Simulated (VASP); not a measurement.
# HfOs (Pm-3m) in VASP: single point with LDA

Aim: the single point of HfOs with LDA.

Everything below comes from runs of VASP 6.6.1. Logs are shortened: lines on timing, memory, paths and dates and some standing lists are left out, and cuts for length are marked.

### Step 1. The cell of the first run

The structure is cubic, space group Pm-3m (No. 221). Conventional cell: a = 3.200 Å, b = 3.200 Å, c = 3.200 Å, α = 90.00°, β = 90.00°, γ = 90.00°. Hf (site symmetry m-3m) has 8 Os at 2.77 Å and 6 Hf at 3.20 Å within 3.7 Å. Within 3.7 Å of Os (site symmetry m-3m) lie 8 Hf at 2.77 Å and 6 Os at 3.20 Å.

### Step 2. Single point, LDA

INCAR reads:

```
SYSTEM = HfOs
  ALGO = Normal
  EDIFF = 1E-6
  ENCUT = 600
  GGA = CA
  GGA_COMPAT = .False.
  ISIF = 2
  ISMEAR = -1
  LASPH = .True.
  LCHARG = .False.
  LREAL = .False.
  LWAVE = .False.
  NBANDS = 16
  NELM = 120
  PREC = Accurate
  SIGMA = 0.15
```

KPOINTS reads:

```
k-points
0
Gamma
  14 14 14
  0 0 0
```

POSCAR reads:

```
HfOs
1.0
    3.1999280780      0.0000000000      0.0000000000
    0.0000000000      3.1999280780      0.0000000000
    0.0000000000      0.0000000000      3.1999280780
Hf Os
1 1
Direct
    0.0000000000      0.0000000000      0.0000000000
    0.5000000000      0.5000000000      0.5000000000
```

Potentials or basis: VASP PAW LDA potentials, release 64 (Hf_pv, Os).

Started as:

```sh
$ cat potpaw_LDA.64/Hf_pv/POTCAR potpaw_LDA.64/Os/POTCAR > POTCAR
$ mpirun -np 1 vasp_std > vasp.out
```

OUTCAR:

```text
SYSTEM = HfOs
   EDIFF = 1E-6
   ENCUT = 600
   GGA = CA
   ISIF = 2
   ISMEAR = -1
   LASPH = .True.
   LREAL = .False.
   NELM = 120
   PREC = Accurate

 ion  position               nearest neighbor table
   1  0.000  0.000  0.000-   2 2.77   2 2.77   2 2.77   2 2.77   2 2.77   2 2.77   2 2.77   2 2.77

   2  0.500  0.500  0.500-   1 2.77   1 2.77   1 2.77   1 2.77   1 2.77   1 2.77   1 2.77   1 2.77

  LATTYP: Found a simple cubic cell.
 ALAT       =     3.1999280780

  Lattice vectors:

 A1 = (   3.1999280780,   0.0000000000,   0.0000000000)
 A2 = (   0.0000000000,   3.1999280780,   0.0000000000)
 A3 = (   0.0000000000,   0.0000000000,   3.1999280780)

Analysis of symmetry for initial positions (statically):
=====================================================================
 Subroutine PRICEL returns:
 Original cell was already a primitive cell.

 Routine SETGRP: Setting up the symmetry group for a
 simple cubic supercell.

 Subroutine GETGRP returns: Found 48 space group operations
 (whereof 48 operations were pure point group operations)
 out of a pool of 48 trial point group operations.

The static configuration has the point symmetry O_h .

Analysis of symmetry for dynamics (positions and initial velocities):
=====================================================================
 Subroutine PRICEL returns:
 Original cell was already a primitive cell.

 Routine SETGRP: Setting up the symmetry group for a
 simple cubic supercell.

 Subroutine GETGRP returns: Found 48 space group operations
 (whereof 48 operations were pure point group operations)
 out of a pool of 48 trial point group operations.

The dynamic configuration has the point symmetry O_h .

 Subroutine INISYM returns: Found 48 space group operations
 (whereof 48 operations are pure point group operations),
 and found     1 'primitive' translations

----------------------------------------------------------------------------------------

                                     Primitive cell

  volume of cell :      32.7658

  direct lattice vectors                    reciprocal lattice vectors
     3.199928078  0.000000000  0.000000000     0.312507024  0.000000000  0.000000000
     0.000000000  3.199928078  0.000000000     0.000000000  0.312507024  0.000000000
     0.000000000  0.000000000  3.199928078     0.000000000  0.000000000  0.312507024

  length of vectors
     3.199928078  3.199928078  3.199928078     0.312507024  0.312507024  0.312507024

  position of ions in fractional coordinates (direct lattice)
     0.000000000  0.000000000  0.000000000
     0.500000000  0.500000000  0.500000000

  ion indices of the primitive-cell ions
   primitive index   ion index
                 1           1
                 2           2

----------------------------------------------------------------------------------------

 KPOINTS: k-points

Automatic generation of k-mesh.
 Grid dimensions read from file:
 generate k-points for:   14   14   14

 Generating k-lattice:

  Cartesian coordinates                     Fractional coordinates (reciprocal lattice)
     0.022321930  0.000000000  0.000000000     0.071428571  0.000000000  0.000000000
     0.000000000  0.022321930  0.000000000     0.000000000  0.071428571  0.000000000
     0.000000000  0.000000000  0.022321930     0.000000000  0.000000000  0.071428571

  Length of vectors
     0.022321930  0.022321930  0.022321930

  Shift w.r.t. Gamma in fractional coordinates (k-lattice)
     0.000000000  0.000000000  0.000000000

 Subroutine IBZKPT returns following result:
 ===========================================

 Found    120 irreducible k-points:

 Following reciprocal coordinates:
            Coordinates               Weight
  0.000000  0.000000  0.000000      1.000000
  0.071429  0.000000  0.000000      6.000000
  0.142857  0.000000  0.000000      6.000000
  0.214286  0.000000  0.000000      6.000000
  0.285714  0.000000  0.000000      6.000000
  0.357143  0.000000  0.000000      6.000000
[... 16 lines left out ...]
  0.285714  0.214286  0.000000     24.000000
  0.357143  0.214286  0.000000     24.000000
 [... further k-points ...]
   k-points           NKPTS =    120   k-points in BZ     NKDIM =    120   number of bands    NBANDS=     16
   number of dos      NEDOS =    301   number of ions     NIONS =      2
   total plane-waves  NPLWV =  21952
   dimension x,y,z NGX =    28 NGY =   28 NGZ =   28
   dimension x,y,z NGXF=    56 NGYF=   56 NGZF=   56
   ions per type =               1   1
   NGX,Y,Z   is equivalent  to a cutoff of  14.55, 14.55, 14.55 a.u.
   NGXF,Y,Z  is equivalent  to a cutoff of  29.09, 29.09, 29.09 a.u.
 SYSTEM =  HfOs
   PREC   = accura    normal or accurate (medium, high low for compatibility)
   ISTART =      0    job   : 0-new  1-cont  2-samecut
   ICHARG =      2    charge: 1-file 2-atom 10-const
   ISPIN  =      1    spin polarized calculation?
   LNONCOLLINEAR =      F non collinear calculations
   LSORBIT =      F    spin-orbit coupling
   LASPH  =      T    aspherical Exc in radial PAW
   ENCUT  =  600.0 eV  44.10 Ry    6.64 a.u.   6.39  6.39  6.39*2*pi/ulx,y,z
   NELM   =    120;   NELMIN=  2; NELMDL= -5     # of ELM steps
   EDIFF  = 0.1E-05   stopping-criterion for ELM
   LREAL  =      F    real-space projection
   EDIFFG = 0.1E-04   stopping-criterion for IOM
   NSW    =      0    number of steps for IOM
   IBRION =     -1    ionic relax: 0-MD 1-quasi-New 2-CG
   NFREE  =      0    steps in history (QN), initial steepest desc. (CG)
   ISIF   =      2    stress and relaxation
   ISYM   =      2    0-nonsym 1-usesym 2-fastsym
   POTIM  = 0.5000    time-step for ionic-motion
   TEBEG  =    0.0;   TEEND  =   0.0 temperature during run
   PSTRESS=    0.0 pullay stress
   NELECT =      18.0000    total number of electrons
   NUPDOWN=      -1.0000    fix difference up-down
   EMIN   =  10.00;   EMAX   =-10.00  energy-range for DOS
   EFERMI =   0.00;   METHOD = LEGACY
   ISMEAR =    -1;   SIGMA  =   0.15  broadening in eV -4-tet -1-fermi 0-gaus
   EFERMI_NEDOS =   21; number of points for ismear=-14 and -15
   IALGO  =     38    algorithm
   IMIX   =      4    mixing-type and parameters
     AMIX     =   0.40;   BMIX     =  1.00
     AMIX_MAG =   1.60;   BMIX_MAG =  1.00
  volume/ion in A,a.u.               =      16.38       110.56
  Fermi-wavevector in a.u.,A,eV,Ry     =   1.340784  2.533714 24.459213  1.797701
  Thomas-Fermi vector in A             =   2.469069
   LORBIT       =      0    0 simple, 1 ext, 2 COOP (PROOUT), +10 PAW based schemes
   GGA     = CA    functional components
   LHFCALC =     F    Hartree Fock is set to
   AEXX    =    0.0000 exact exchange contribution
   IVDW    =     0    specifies the selected vdW correction
   LEPSILON=     F    determine dielectric tensor
   LRPA    =     F    only Hartree local field effects (RPA)
 non-spin polarized calculation
  energy-cutoff  :      600.00
  volume of cell :       32.77
 maximum number of plane-waves:      1112
 NGX is ok and might be reduce to    28

 number of electron      18.0000000 magnetization

 Free energy of the ion-electron system (eV)
  ---------------------------------------------------
  ext. energy  EPLUGINS =         0.00000000
  ---------------------------------------------------
  free energy    TOTEN  =       -24.79491532 eV

  energy without entropy =      -24.76687228  energy(sigma->0) =      -24.78089380

 E-fermi :   7.3722     XC(G=0): -13.1203

 val. band max:        7.3390284939   @ k =   0.5000   0.3571   0.0714
 cond. band min:       7.3764779322   @ k =   0.3571   0.0714   0.0000
 fundamental gap:      0.0374494383
 Fermi energy:         7.3722154940

 k-point     1 :       0.0000    0.0000    0.0000
  band No.  band energies     occupation
      1     -22.7145      2.00000
      2     -22.7145      2.00000
      3     -22.7145      2.00000
      4      -1.7411      2.00000
      5       1.7998      2.00000
      6       1.7998      2.00000
[... 8 lines left out ...]
     15      15.8431      0.00000
     16      15.8431      0.00000

 k-point     2 :       0.0714    0.0000    0.0000
  band No.  band energies     occupation
      1     -22.7389      2.00000
      2     -22.7137      2.00000
      3     -22.7137      2.00000
      4      -1.6173      2.00000
      5       1.8560      2.00000
      6       1.8949      2.00000
[... 8 lines left out ...]
     15      15.4089      0.00000
     16      16.6436      0.00000

 k-point     3 :       0.1429    0.0000    0.0000
  band No.  band energies     occupation
      1     -22.8067      2.00000
      2     -22.7113      2.00000
      3     -22.7113      2.00000
      4      -1.2543      2.00000
      5       2.0227      2.00000
      6       2.1628      2.00000
[... 8 lines left out ...]
     15      14.4287      0.00000
     16      18.1145      0.00000

 k-point     4 :       0.2143    0.0000    0.0000
  band No.  band energies     occupation
      1     -22.9030      2.00000
      2     -22.7080      2.00000
      3     -22.7080      2.00000
      4      -0.6777      2.00000
      5       2.2927      2.00000
      6       2.5476      2.00000
[... 8 lines left out ...]
     15      13.4468      0.00000
     16      19.6060      0.00000
[... 324 lines left out ...]
 k-point    22 :       0.2143    0.2143    0.0000
  band No.  band energies     occupation
      1     -22.9031      2.00000
      2     -22.8628      2.00000
      3     -22.6965      2.00000
      4       0.1515      2.00000
      5       2.6377      2.00000
      6       3.2839      2.00000
[... 8 lines left out ...]
     15      15.3170      0.00000
     16      17.6716      0.00000

 k-point    23 :       0.2857    0.2143    0.0000
  band No.  band energies     occupation
      1     -22.9841      2.00000
      2     -22.8679      2.00000
      3     -22.6900      2.00000
      4       0.6870      2.00000
      5       2.7509      2.00000
      6       3.7575      2.00000
[... 8 lines left out ...]
     15      14.6825      0.00000
     16      18.3645      0.00000

 k-point    24 :       0.3571    0.2143    0.0000
  band No.  band energies     occupation
      1     -23.0683      2.00000
      2     -22.8599      2.00000
      3     -22.6841      2.00000
      4       1.2474      2.00000
      5       2.7668      2.00000
      6       4.1078      2.00000
[... 8 lines left out ...]
     15      14.0652      0.00000
     16      19.2347      0.00000

 [... further k-points ...]

------------------------ aborting loop because EDIFF is reached ----------------------------------------

  FORCE on cell =-STRESS in cart. coord.  units (eV):
  Direction    XX          YY          ZZ          XY          YZ          ZX
  --------------------------------------------------------------------------------------
  -------------------------------------------------------------------------------------
  Total       -0.0355255     -0.0355255     -0.0355255      0.0000000      0.0000000      0.0000000
  in kB       -1.7371217     -1.7371217     -1.7371217      0.0000000      0.0000000      0.0000000
  external PRESSURE =      -1.7371217 kB  Pullay stress =       0.0000000 kB

 VOLUME and BASIS-vectors are now :
 -----------------------------------------------------------------------------
  energy-cutoff  :      600.00
  volume of cell :       32.77
      direct lattice vectors                 reciprocal lattice vectors
     3.199928078  0.000000000  0.000000000     0.312507024  0.000000000  0.000000000
     0.000000000  3.199928078  0.000000000     0.000000000  0.312507024  0.000000000
     0.000000000  0.000000000  3.199928078     0.000000000  0.000000000  0.312507024

 POSITION                                       TOTAL-FORCE (eV/Angst)
 -----------------------------------------------------------------------------------
      0.00000      0.00000      0.00000         0.000000      0.000000      0.000000
      1.59996      1.59996      1.59996         0.000000      0.000000      0.000000
 -----------------------------------------------------------------------------------
    total drift:                               -0.000000      0.000000      0.000000

  FREE ENERGIE OF THE ION-ELECTRON SYSTEM (eV)
  ---------------------------------------------------
  free  energy   TOTEN  =       -24.7949153221 eV

  energy  without entropy=      -24.7668722792  energy(sigma->0) =      -24.78089380
```

Wall time 58 s (1 thread of Intel Xeon 8481C, shared host); peak memory 0.21 GiB.

Results:

* Free energy: -24.7949 eV
* Pressure: -0.2 GPa
* Band gap on the k mesh: zero (bands 9 and 10 overlap by 1.49 eV)

Levels at points of the mesh, in eV from the Fermi level:
| k point | band 6 | band 7 | band 8 | band 9 | band 10 | band 11 | band 12 | band 13 |
| --- | --- | --- | --- | --- | --- | --- | --- | --- |
| (0.00, 0.00, 0.00) | -5.57 | -1.64 | -1.64 | -1.64 | 2.55 | 2.55 | 6.29 | 6.29 |
| (0.50, 0.00, 0.00) | -3.76 | -1.79 | -1.79 | -1.08 | -0.67 | 1.17 | 1.36 | 1.36 |
| (0.50, 0.50, 0.00) | -3.51 | -3.51 | 0.55 | 0.74 | 1.13 | 1.13 | 3.37 | 6.26 |
| (0.50, 0.50, 0.50) | -3.20 | -2.11 | -2.11 | -2.11 | 0.66 | 0.66 | 4.52 | 6.50 |

Caveat: spin-orbit coupling is left out, which moves the levels of the heavy elements.

The gap in the log of VASP goes by the Fermi energy; the results here count the filled bands.